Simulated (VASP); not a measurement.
# Sc3NbCl2 (P6/mmm) in VASP: single point with PBE

Aim: the single point of Sc3NbCl2 with PBE.

Program: VASP 6.6.1. These are calculated values, not measurements. Logs are shortened: lines on timing, memory, paths and dates and some standing lists are left out, and cuts for length are marked.

## Step 1: The cell of the first run

It takes space group P6/mmm (No. 191, hexagonal). Conventional cell: a = 6.595 Å, b = 6.595 Å, c = 3.294 Å, α = 90.00°, β = 90.00°, γ = 120.00°. Sc (site symmetry mmm) has 4 Cl at 2.52 Å and 6 Sc at 3.29 to 3.30 Å within 3.3 Å. Within 4.3 Å of Nb (site symmetry 6/mmm) lie 2 Nb at 3.29 Å and 12 Sc at 3.69 Å and 6 Cl at 3.81 Å. Within 3.3 Å of Cl (site symmetry -6m2) lie 6 Sc at 2.52 Å and 2 Cl at 3.29 Å.

The cell was generated, and may not be a known phase.

## Step 2: Single point, PBE, collinear spin

The input, INCAR:

```
PREC     = Accurate       # precision mode
ENCUT    = 520            # plane-wave cutoff, eV
EDIFF    = 1E-7           # SCF threshold, eV
ISMEAR   = 0              # smearing method
SIGMA    = 0.1            # smearing width, eV
LREAL    = False          # projectors in reciprocal space
LASPH    = True           # aspherical terms in the spheres
NELM     = 150            # most SCF steps
ALGO     = Normal         # electronic algorithm
ISIF     = 2              # what is computed and relaxed
LWAVE    = False          # write WAVECAR
LCHARG   = False          # write CHGCAR
ISPIN    = 2              # spin polarisation
MAGMOM   = -0.12 -0.12 -0.12 1.83 0 0 # initial moments
LORBIT   = 11             # projections on sites
LMAXMIX  = 4              # l up to which the mixer works
GGA      = PE             # functional
NBANDS   = 43             # bands
```

The input, KPOINTS:

```
regular mesh
0
Gamma
  6 6 10
```

The input, POSCAR:

```
Sc3NbCl2
1.0
    6.5947188631      0.0000000000      0.0000000000
   -3.2973594316      5.7111940663      0.0000000000
    0.0000000000      0.0000000000      3.2937634862
Sc Nb Cl
3 1 2
Direct
    0.0000000000      0.5000000000      0.0000000000
    0.5000000000      0.0000000000      0.0000000000
    0.5000000000      0.5000000000      0.0000000000
    0.0000000000      0.0000000000      0.5000000000
    0.3333333333      0.6666666667      0.5000000000
    0.6666666667      0.3333333333      0.5000000000
```

Potentials or basis: VASP PAW PBE potentials, release 64 (Sc_sv, Nb_sv, Cl).

Launch:

```sh
$ cat potpaw_PBE.64/Sc_sv/POTCAR potpaw_PBE.64/Nb_sv/POTCAR potpaw_PBE.64/Cl/POTCAR > POTCAR
$ mpirun -np 1 vasp_std > vasp.out
```

OUTCAR:

```text
PREC = Accurate
   ENCUT = 520
   EDIFF = 1E-7
   ISMEAR = 0
   LREAL = False
   LASPH = True
   NELM = 150
   ISIF = 2
   ISPIN = 2
   LORBIT = 11
   GGA = PE

 ion  position               nearest neighbor table
   1  0.000  0.500  0.000-   5 2.52   6 2.52   5 2.52   6 2.52   3 3.30   3 3.30   2 3.30   2 3.30

   2  0.500  0.000  0.000-   5 2.52   6 2.52   5 2.52   6 2.52   1 3.30   1 3.30   3 3.30   3 3.30

   3  0.500  0.500  0.000-   5 2.52   6 2.52   5 2.52   6 2.52   1 3.30   1 3.30   2 3.30   2 3.30

   4  0.000  0.000  0.500-
   5  0.333  0.667  0.500-   1 2.52   1 2.52   2 2.52   2 2.52   3 2.52   3 2.52
   6  0.667  0.333  0.500-   1 2.52   1 2.52   2 2.52   2 2.52   3 2.52   3 2.52

  LATTYP: Found a hexagonal cell.
 ALAT       =     6.5947188631
 C/A-ratio  =     0.4994547235

  Lattice vectors:

 A1 = (   6.5947188631,   0.0000000000,   0.0000000000)
 A2 = (  -3.2973594316,   5.7111940663,   0.0000000000)
 A3 = (   0.0000000000,   0.0000000000,   3.2937634862)

Analysis of symmetry for initial positions (statically):
=====================================================================
 Subroutine PRICEL returns:
 Original cell was already a primitive cell.

 Routine SETGRP: Setting up the symmetry group for a
 hexagonal supercell.

 Subroutine GETGRP returns: Found 24 space group operations
 (whereof 24 operations were pure point group operations)
 out of a pool of 24 trial point group operations.

The static configuration has the point symmetry D_6h.

Analysis of symmetry for dynamics (positions and initial velocities):
=====================================================================
 Subroutine PRICEL returns:
 Original cell was already a primitive cell.

 Routine SETGRP: Setting up the symmetry group for a
 hexagonal supercell.

 Subroutine GETGRP returns: Found 24 space group operations
 (whereof 24 operations were pure point group operations)
 out of a pool of 24 trial point group operations.

The dynamic configuration has the point symmetry D_6h.

Analysis of structural, dynamic, and magnetic symmetry:
=====================================================================
 Subroutine PRICEL returns:
 Original cell was already a primitive cell.

 Routine SETGRP: Setting up the symmetry group for a
 hexagonal supercell.

 Subroutine GETGRP returns: Found 24 space group operations
 (whereof 24 operations were pure point group operations)
 out of a pool of 24 trial point group operations.

The overall configuration has the point symmetry D_6h.

 Subroutine INISYM returns: Found 24 space group operations
 (whereof 24 operations are pure point group operations),
 and found     1 'primitive' translations

----------------------------------------------------------------------------------------

                                     Primitive cell

  volume of cell :     124.0554

  direct lattice vectors                    reciprocal lattice vectors
     6.594718863  0.000000000  0.000000000     0.151636487  0.087547366  0.000000000
    -3.297359432  5.711194066  0.000000000     0.000000000  0.175094733  0.000000000
     0.000000000  0.000000000  3.293763486     0.000000000  0.000000000  0.303604070

  length of vectors
     6.594718863  6.594718863  3.293763486     0.175094733  0.175094733  0.303604070

  position of ions in fractional coordinates (direct lattice)
     0.000000000  0.500000000  0.000000000
     0.500000000  0.000000000  0.000000000
     0.500000000  0.500000000  0.000000000
     0.000000000  0.000000000  0.500000000
     0.333333333  0.666666667  0.500000000
     0.666666667  0.333333333  0.500000000

  ion indices of the primitive-cell ions
   primitive index   ion index
                 1           1
                 2           2
                 3           3
                 4           4
                 5           5
                 6           6

----------------------------------------------------------------------------------------

 KPOINTS: regular mesh

Automatic generation of k-mesh.
 Grid dimensions read from file:
 generate k-points for:    6    6   10

 Generating k-lattice:

  Cartesian coordinates                     Fractional coordinates (reciprocal lattice)
     0.025272748  0.014591228  0.000000000     0.166666667  0.000000000  0.000000000
     0.000000000  0.029182455  0.000000000     0.000000000  0.166666667  0.000000000
     0.000000000  0.000000000  0.030360407     0.000000000  0.000000000  0.100000000

  Length of vectors
     0.029182455  0.029182455  0.030360407

  Shift w.r.t. Gamma in fractional coordinates (k-lattice)
     0.000000000  0.000000000  0.000000000

 Subroutine IBZKPT returns following result:
 ===========================================

 Found     42 irreducible k-points:

 Following reciprocal coordinates:
            Coordinates               Weight
  0.000000  0.000000  0.000000      1.000000
  0.166667 -0.000000  0.000000      6.000000
  0.333333  0.000000  0.000000      6.000000
  0.500000  0.000000  0.000000      3.000000
  0.166667  0.166667  0.000000      6.000000
  0.333333  0.166667  0.000000     12.000000
[... 16 lines left out ...]
  0.166667 -0.000000  0.300000     12.000000
  0.333333  0.000000  0.300000     12.000000
 [... further k-points ...]
   k-points           NKPTS =     42   k-points in BZ     NKDIM =     42   number of bands    NBANDS=     43
   number of dos      NEDOS =    301   number of ions     NIONS =      6
   total plane-waves  NPLWV =  60000
   dimension x,y,z NGX =    50 NGY =   50 NGZ =   24
   dimension x,y,z NGXF=   100 NGYF=  100 NGZF=   48
   ions per type =               3   1   2
   NGX,Y,Z   is equivalent  to a cutoff of  12.60, 12.60, 12.11 a.u.
   NGXF,Y,Z  is equivalent  to a cutoff of  25.21, 25.21, 24.23 a.u.
 SYSTEM =  unknown system
   PREC   = accura    normal or accurate (medium, high low for compatibility)
   ISTART =      0    job   : 0-new  1-cont  2-samecut
   ICHARG =      2    charge: 1-file 2-atom 10-const
   ISPIN  =      2    spin polarized calculation?
   LNONCOLLINEAR =      F non collinear calculations
   LSORBIT =      F    spin-orbit coupling
   LASPH  =      T    aspherical Exc in radial PAW
   ENCUT  =  520.0 eV  38.22 Ry    6.18 a.u.  12.26 12.26  6.12*2*pi/ulx,y,z
   NELM   =    150;   NELMIN=  2; NELMDL= -5     # of ELM steps
   EDIFF  = 0.1E-06   stopping-criterion for ELM
   LREAL  =      F    real-space projection
   EDIFFG = 0.1E-05   stopping-criterion for IOM
   NSW    =      0    number of steps for IOM
   IBRION =     -1    ionic relax: 0-MD 1-quasi-New 2-CG
   NFREE  =      0    steps in history (QN), initial steepest desc. (CG)
   ISIF   =      2    stress and relaxation
   ISYM   =      2    0-nonsym 1-usesym 2-fastsym
   POTIM  = 0.5000    time-step for ionic-motion
   TEBEG  =    0.0;   TEEND  =   0.0 temperature during run
   PSTRESS=    0.0 pullay stress
   NELECT =      60.0000    total number of electrons
   NUPDOWN=      -1.0000    fix difference up-down
   EMIN   =  10.00;   EMAX   =-10.00  energy-range for DOS
   EFERMI =   0.00;   METHOD = LEGACY
   ISMEAR =     0;   SIGMA  =   0.10  broadening in eV -4-tet -1-fermi 0-gaus
   EFERMI_NEDOS =   21; number of points for ismear=-14 and -15
   IALGO  =     38    algorithm
   IMIX   =      4    mixing-type and parameters
     AMIX     =   0.40;   BMIX     =  1.00
     AMIX_MAG =   1.60;   BMIX_MAG =  1.00
  volume/ion in A,a.u.               =      20.68       139.53
  Fermi-wavevector in a.u.,A,eV,Ry     =   1.285050  2.428392 22.468030  1.651354
  Thomas-Fermi vector in A             =   2.417207
   LORBIT       =     11    0 simple, 1 ext, 2 COOP (PROOUT), +10 PAW based schemes
   GGA     = PE    functional components
   LHFCALC =     F    Hartree Fock is set to
   AEXX    =    0.0000 exact exchange contribution
   IVDW    =     0    specifies the selected vdW correction
   LEPSILON=     F    determine dielectric tensor
   LRPA    =     F    only Hartree local field effects (RPA)
 spin polarized calculation
 Gauss-broadening in eV      SIGMA  =   0.10
  energy-cutoff  :      520.00
  volume of cell :      124.06
 maximum number of plane-waves:      3384
 NGX is ok and might be reduce to    50

 number of electron      59.9999990 magnetization       1.4516508

 Free energy of the ion-electron system (eV)
  ---------------------------------------------------
  ext. energy  EPLUGINS =         0.00000000
  ---------------------------------------------------
  free energy    TOTEN  =       -33.42558339 eV

  energy without entropy =      -33.38475581  energy(sigma->0) =      -33.40516960

 E-fermi :   6.4886     XC(G=0): -10.4293

 val. band max:        6.4884466201   @ k =   0.1667  -0.0000   0.0000
 cond. band min:       6.4890525979   @ k =   0.3333   0.3333   0.5000
 fundamental gap:      0.0006059778
 Fermi energy:         6.4886381064

 spin component 1

 k-point     1 :       0.0000    0.0000    0.0000
  band No.  band energies     occupation
      1     -49.1110      1.00000
      2     -43.2094      1.00000
      3     -43.1766      1.00000
      4     -43.1766      1.00000
      5     -25.1606      1.00000
      6     -25.1606      1.00000
[... 34 lines left out ...]
     41       9.2522      0.00000
     42       9.2522      0.00000
[... 994 lines left out ...]
      2     -43.1878      1.00000
      3     -43.1697      1.00000
      4     -43.1631      1.00000
      5     -25.1802      1.00000
      6     -25.1453      1.00000
[... 34 lines left out ...]
     41       9.0454      0.00000
     42       9.2423      0.00000

 [... further k-points ...]

 spin component 2

 k-point     1 :       0.0000    0.0000    0.0000
  band No.  band energies     occupation
      1     -48.2625      1.00000
      2     -43.3280      1.00000
      3     -43.2948      1.00000
      4     -43.2948      1.00000
      5     -24.1613      1.00000
      6     -24.1613      1.00000
[... 34 lines left out ...]
     41       9.2874      0.00000
     42       9.3942      0.00000
[... 994 lines left out ...]
      2     -43.3064      1.00000
      3     -43.2880      1.00000
      4     -43.2813      1.00000
      5     -24.2683      1.00000
      6     -24.1453      1.00000
[... 34 lines left out ...]
     41       9.2280      0.00000
     42       9.3228      0.00000

 [... further k-points ...]

 [bands above 42 left out]

------------------------ aborting loop because EDIFF is reached ----------------------------------------

  FORCE on cell =-STRESS in cart. coord.  units (eV):
  Direction    XX          YY          ZZ          XY          YZ          ZX
  --------------------------------------------------------------------------------------
  -------------------------------------------------------------------------------------
  Total        0.1975220      0.1975220      0.2672890     -0.0000000     -0.0000000      0.0000000
  in kB        2.5510004      2.5510004      3.4520420     -0.0000000     -0.0000000      0.0000000
  external PRESSURE =       2.8513476 kB  Pullay stress =       0.0000000 kB

 VOLUME and BASIS-vectors are now :
 -----------------------------------------------------------------------------
  energy-cutoff  :      520.00
  volume of cell :      124.06
      direct lattice vectors                 reciprocal lattice vectors
     6.594718863  0.000000000  0.000000000     0.151636487  0.087547366  0.000000000
    -3.297359432  5.711194066  0.000000000     0.000000000  0.175094733  0.000000000
     0.000000000  0.000000000  3.293763486     0.000000000  0.000000000  0.303604070

 POSITION                                       TOTAL-FORCE (eV/Angst)
 -----------------------------------------------------------------------------------
     -1.64868      2.85560      0.00000        -0.000000     -0.000000     -0.000000
      3.29736      0.00000      0.00000        -0.000000     -0.000000     -0.000000
      1.64868      2.85560      0.00000        -0.000000     -0.000000     -0.000000
      0.00000      0.00000      1.64688        -0.000000     -0.000000     -0.000000
     -0.00000      3.80746      1.64688         0.000000     -0.000000     -0.000000
      3.29736      1.90373      1.64688        -0.000000      0.000000      0.000000
 -----------------------------------------------------------------------------------
    total drift:                               -0.000000      0.000000     -0.000000

  FREE ENERGIE OF THE ION-ELECTRON SYSTEM (eV)
  ---------------------------------------------------
  free  energy   TOTEN  =       -33.4255833924 eV

  energy  without entropy=      -33.3847558103  energy(sigma->0) =      -33.40516960

 total charge

# of ion       s       p       d       tot
------------------------------------------
    1        2.169   6.114   1.258   9.541
    2        2.169   6.114   1.258   9.541
    3        2.169   6.114   1.258   9.541
    4        2.167   5.937   2.295  10.399
    5        1.597   3.562   0.000   5.160
    6        1.597   3.562   0.000   5.160
--------------------------------------------------
tot         11.869  31.402   6.071  49.341

 magnetization (x)

# of ion       s       p       d       tot
------------------------------------------
    1       -0.005  -0.000  -0.143  -0.148
    2       -0.005  -0.000  -0.143  -0.148
    3       -0.005  -0.000  -0.143  -0.148
    4        0.024   0.021   1.212   1.258
    5        0.004   0.021   0.000   0.025
    6        0.004   0.021   0.000   0.025
--------------------------------------------------
tot          0.016   0.064   0.783   0.863
```

It took 14 min on 1 thread of Intel Xeon Platinum 8488C (Sapphire Rapids), shared host; peak memory 0.5 GiB.

Results:

```yaml
Free_energy: -33.4256 eV
Pressure: 0.3 GPa
Net_moment: 1.45 μB per cell
Site_moments: Sc -0.15; Nb +1.26; Cl +0.03 μB
Valence_electrons_inside_the_program's_atomic_spheres: Sc 9.54; Nb 10.40; Cl 5.16
```
